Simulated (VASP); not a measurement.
Set up this calculation in VASP 6.6.1, as the native input.

```yaml
Task: single point
Functional: PBE
Potentials_or_basis: VASP PAW PBE potentials, release 64 (Ru_pv)
Cutoff: 500 eV
k_mesh: 9 × 9 × 6
Occupations: gaussian, width 0.1 eV
Spin: no spin polarisation
Dipole_correction: no
Further_INCAR_settings: ALGO = Normal; EDIFF = 1e-06; NBANDS = 21
```

The structure of Ru lies in POSCAR:

```
Ru
1.0
    2.7186186125      0.0000000000      0.0000000000
   -1.3593093062      2.3543927816      0.0000000000
    0.0000000000      0.0000000000      4.2984415967
Ru
2
Direct
    0.3333333333      0.6666666667      0.2500000000
    0.6666666667      0.3333333333      0.7500000000
```

These files were run (other wordings do the same):

INCAR

```
SYSTEM = Ru
PREC = Accurate
ENCUT = 500
EDIFF = 1E-6
ISMEAR = 0
SIGMA = 0.1
LREAL = .FALSE.
LASPH = .TRUE.
NELM = 120
ALGO = Normal
ISIF = 2
LWAVE = .FALSE.
LCHARG = .FALSE.
GGA = PE
NBANDS = 21
GGA_COMPAT = .FALSE.
```

KPOINTS

```
Automatic mesh
0
G
  9 9 6
  0 0 0
```

Potentials or basis: VASP PAW PBE potentials, release 64 (Ru_pv).

Run with:

```sh
$ cat potpaw_PBE.64/Ru_pv/POTCAR > POTCAR
$ mpirun -np 1 vasp_std > vasp.out
```

It gave:

The pressure is -0.1 GPa and the band gap on the k mesh is zero (bands 14 and 15 overlap by 2.97 eV).

Run time: 20 s on 1 thread of AMD EPYC 7R43 64-Core Processor (Zen 3), with other jobs on the host, peak memory 0.11 GiB.
